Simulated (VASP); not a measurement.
# SnO (Immm) in VASP: single point with HSE06

Aim: the single point of SnO with HSE06.

Everything below comes from runs of VASP 6.6.1. Logs are shortened: lines on timing, memory, paths and dates and some standing lists are left out, and cuts for length are marked.

## Step 1: The cell of the first run

The structure is orthorhombic, space group Immm (No. 71). Conventional cell: a = 3.581 Å, b = 3.595 Å, c = 5.074 Å, α = 90.00°, β = 90.00°, γ = 90.00°. Sn (site symmetry mmm) has 6 O at 2.54 Å within 3.3 Å. O (site symmetry mmm) has 6 Sn at 2.54 Å within 3.3 Å.

## Step 2: Single point, HSE06 (shear xy strain -0.4%)

Contents of POSCAR:

```
SnO
1.0
   -0.0050739465      2.5369732568      2.5369732568
    2.5369732568     -0.0050739465      2.5369732568
    2.5318993103      2.5318993103      0.0000000000
Sn O
1 1
Direct
    0.0000000000      0.0000000000      0.0000000000
    0.5000000000      0.5000000000      0.5000000000
```

Contents of INCAR.step1:

```
SYSTEM = SnO
PREC = Accurate
ENCUT = 520
EDIFF = 1E-5
ISMEAR = -1
SIGMA = 0.02
LREAL = .False.
LASPH = .True.
NELM = 100
ALGO = Normal
ISIF = 2
LWAVE = .True.
LCHARG = .False.
NBANDS = 17
GGA = PE
KPAR = 2
```

Contents of INCAR.step2:

```
SYSTEM = SnO
PREC = Accurate
ENCUT = 520
EDIFF = 1E-7
ISMEAR = -1
SIGMA = 0.02
LREAL = .False.
LASPH = .True.
NELM = 100
ALGO = Normal
ISIF = 2
LWAVE = .False.
LCHARG = .False.
GGA = PE
LHFCALC = .True.
HFSCREEN = 0.2079
PRECFOCK = Normal
NBANDS = 17
ISTART = 1
KPAR = 2
```

Contents of KPOINTS:

```
Automatic mesh
0
Gamma
  6 6 6
  0 0 0
```

Potentials or basis: VASP PAW PBE potentials, release 64 (Sn_d, O).

Run with:

```sh
$ cat potpaw_PBE.64/Sn_d/POTCAR potpaw_PBE.64/O/POTCAR > POTCAR
$ cp INCAR.step1 INCAR
$ mpirun -np 2 vasp_std > vasp.out
$ cp INCAR.step2 INCAR
$ mpirun -np 2 vasp_std > vasp.out
```

OUTCAR:

```text
SYSTEM = SnO
   PREC = Accurate
   ENCUT = 520
   EDIFF = 1E-7
   ISMEAR = -1
   LREAL = .False.
   LASPH = .True.
   NELM = 100
   ISIF = 2
   GGA = PE
   LHFCALC = .True.
   HFSCREEN = 0.2079
   PRECFOCK = Normal
   ISTART = 1

 ion  position               nearest neighbor table
   1  0.000  0.000  0.000-   2 2.54   2 2.54   2 2.54   2 2.54   2 2.54   2 2.54
   2  0.500  0.500  0.500-   1 2.54   1 2.54   1 2.54   1 2.54   1 2.54   1 2.54

  LATTYP: Found a body centered orthorhombic cell.
 ALAT       =     3.5806463432
 B/A-ratio  =     1.0040080160
 C/A-ratio  =     1.4170476577

  Lattice vectors:

 A1 = (   0.0050739465,  -2.5369732568,  -2.5369732568)
 A2 = (  -0.0050739465,   2.5369732568,  -2.5369732568)
 A3 = (   2.5369732568,  -0.0050739465,   2.5369732568)

Analysis of symmetry for initial positions (statically):
=====================================================================
 Subroutine PRICEL returns:
 Original cell was already a primitive cell.

 Routine SETGRP: Setting up the symmetry group for a
 body centered orthorhombic supercell.

 Subroutine GETGRP returns: Found  8 space group operations
 (whereof  8 operations were pure point group operations)
 out of a pool of  8 trial point group operations.

The static configuration has the point symmetry D_2h.

Analysis of symmetry for dynamics (positions and initial velocities):
=====================================================================
 Subroutine PRICEL returns:
 Original cell was already a primitive cell.

 Routine SETGRP: Setting up the symmetry group for a
 body centered orthorhombic supercell.

 Subroutine GETGRP returns: Found  8 space group operations
 (whereof  8 operations were pure point group operations)
 out of a pool of  8 trial point group operations.

The dynamic configuration has the point symmetry D_2h.

 Subroutine INISYM returns: Found  8 space group operations
 (whereof  8 operations are pure point group operations),
 and found     1 'primitive' translations

----------------------------------------------------------------------------------------

                                     Primitive cell

  volume of cell :      32.6570

[... 84 lines left out ...]
   LSORBIT =      F    spin-orbit coupling
   LASPH  =      T    aspherical Exc in radial PAW
   ENCUT  =  520.0 eV  38.22 Ry    6.18 a.u.   6.67  6.67  6.66*2*pi/ulx,y,z
   NELM   =    100;   NELMIN=  2; NELMDL=  0     # of ELM steps
   EDIFF  = 0.1E-06   stopping-criterion for ELM
   LREAL  =      F    real-space projection
   EDIFFG = 0.1E-05   stopping-criterion for IOM
   NSW    =      0    number of steps for IOM
   IBRION =     -1    ionic relax: 0-MD 1-quasi-New 2-CG
   NFREE  =      0    steps in history (QN), initial steepest desc. (CG)
   ISIF   =      2    stress and relaxation
   ISYM   =      3    0-nonsym 1-usesym 2-fastsym
   POTIM  = 0.5000    time-step for ionic-motion
   TEBEG  =    0.0;   TEEND  =   0.0 temperature during run
   PSTRESS=    0.0 pullay stress
   NELECT =      20.0000    total number of electrons
   NUPDOWN=      -1.0000    fix difference up-down
   EMIN   =  10.00;   EMAX   =-10.00  energy-range for DOS
   EFERMI =   0.00;   METHOD = LEGACY
   ISMEAR =    -1;   SIGMA  =   0.02  broadening in eV -4-tet -1-fermi 0-gaus
   EFERMI_NEDOS =   21; number of points for ismear=-14 and -15
   IALGO  =     38    algorithm
   IMIX   =      1    mixing-type and parameters
     AMIX     =   0.40;   BMIX     =  1.00
     AMIX_MAG =   1.60;   BMIX_MAG =  1.00
  volume/ion in A,a.u.               =      16.33       110.19
  Fermi-wavevector in a.u.,A,eV,Ry     =   1.390250  2.627191 26.297267  1.932795
  Thomas-Fermi vector in A             =   2.514203
   LORBIT       =      0    0 simple, 1 ext, 2 COOP (PROOUT), +10 PAW based schemes
   GGA     = PE    functional components
   LHFCALC =     T    Hartree Fock is set to
   PRECFOCK=normal    Normal, Fast or Accurate (Low or Medium for compatibility)
   ENCUT4O =  -1.0   cutoff for four orbital integrals eV
   NKREDX  =     1    reduce k-point grid by
   NKREDY  =     1    reduce k-point grid by
   NKREDZ  =     1    reduce k-point grid by
   AEXX    =    0.2500 exact exchange contribution
   HFSCREEN=    0.2079 screening length (either q_TF or 0.3 A-1)
   HFSCREENC=   0.2079 screening length for correlation (either q_TF or 0.3 A-1)
   ENCUTFOCK=  -1.0 apply spherical cutoff to Coloumb kernel
   IVDW    =     0    specifies the selected vdW correction
   LEPSILON=     F    determine dielectric tensor
   LRPA    =     F    only Hartree local field effects (RPA)
 non-spin polarized calculation
  energy-cutoff  :      520.00
  volume of cell :       32.66
 maximum number of plane-waves:       899
  NGX = 24; NGY = 24; NGZ = 20

 number of electron      19.9999991 magnetization

 Free energy of the ion-electron system (eV)
  ---------------------------------------------------
  ext. energy  EPLUGINS =         0.00000000
  ---------------------------------------------------
  free energy    TOTEN  =       -12.77723949 eV

  energy without entropy =      -12.77723949  energy(sigma->0) =      -12.77723949

 E-fermi :   7.7153     XC(G=0):  -8.9310

 val. band max:        7.2657033200   @ k =  -0.3333   0.0000   0.1667
 cond. band min:       8.4772179087   @ k =   0.5000  -0.0000   0.0000
 fundamental gap:      1.2115145887
 Fermi energy:         7.7152620180

 k-point     1 :       0.0000    0.0000    0.0000
  band No.  band energies     occupation
      1     -16.1367      2.00000
      2     -16.1365      2.00000
      3     -16.1361      2.00000
      4     -16.0810      2.00000
      5     -16.0810      2.00000
      6     -13.3994      2.00000
[... 457 lines left out ...]
      4     -16.0585      2.00000
      5     -16.0416      2.00000
      6     -12.3487      2.00000
[... 9 lines left out ...]
     16      25.0062      0.00000
     17      25.4595      0.00000

 [... further k-points ...]
[... 5 lines left out ...]
  --------------------------------------------------------------------------------------
  -------------------------------------------------------------------------------------
  Total       -0.0322070     -0.0322070     -0.0324809      0.0161122      0.0000000      0.0000000
  in kB       -1.5800997     -1.5800997     -1.5935374      0.7904775      0.0000000      0.0000000
  external PRESSURE =      -1.5845789 kB  Pullay stress =       0.0000000 kB

 VOLUME and BASIS-vectors are now :
 -----------------------------------------------------------------------------
  energy-cutoff  :      520.00
  volume of cell :       32.66
      direct lattice vectors                 reciprocal lattice vectors
    -0.005073946  2.536973257  2.536973257    -0.196691863  0.196691863  0.197085247
     2.536973257 -0.005073946  2.536973257     0.196691863 -0.196691863  0.197085247
     2.531899310  2.531899310  0.000000000     0.197480207  0.197480207 -0.197085247

 POSITION                                       TOTAL-FORCE (eV/Angst)
 -----------------------------------------------------------------------------------
      0.00000      0.00000      0.00000         0.000000      0.000000      0.000000
      2.53190      2.53190      2.53697         0.000000      0.000000     -0.000000
 -----------------------------------------------------------------------------------
    total drift:                                0.000001     -0.000000     -0.000000

  FREE ENERGIE OF THE ION-ELECTRON SYSTEM (eV)
  ---------------------------------------------------
  free  energy   TOTEN  =       -12.7772394922 eV

  energy  without entropy=      -12.7772394922  energy(sigma->0) =      -12.77723949
```

It took 77 min on 2 MPI ranks of Intel Xeon Platinum 8259CL at 2.50GHz (Skylake/Cascade Lake), shared host; peak memory 0.28 GiB.

What came out:

```yaml
Free_energy: -12.7772 eV
Pressure: -0.2 GPa
Band_gap_on_the_k_mesh: 1.21 eV (least direct gap 1.40 eV)
```

Levels at points of the mesh, in eV from the valence-band top:
| k point | band 8 | band 9 | band 10 | band 11 | band 12 | band 13 |
| --- | --- | --- | --- | --- | --- | --- |
| (0.00, 0.00, 0.00) | -3.74 | -3.72 | -3.71 | 9.16 | 9.17 | 9.19 |
| (0.50, 0.00, 0.00) | -3.50 | -3.50 | -0.19 | 1.21 | 5.43 | 5.45 |
| (0.50, 0.50, 0.00) | -4.92 | -4.88 | -4.67 | 4.67 | 6.06 | 7.17 |
| (0.00, 0.00, 0.50) | -3.51 | -3.50 | -0.21 | 1.22 | 5.39 | 5.40 |
| (0.50, 0.00, 0.50) | -4.90 | -4.90 | -4.67 | 4.67 | 6.06 | 7.19 |

Caveat: the cell differs from its parent crystal (shear xy strain -0.4%); the structure was generated, so it needn't be the stable form of SnO; the PAW data sets were made with another functional, which shifts forces and pressure a little; spin-orbit coupling is left out, which moves the levels of the heavy elements. A k mesh can miss the band edges.
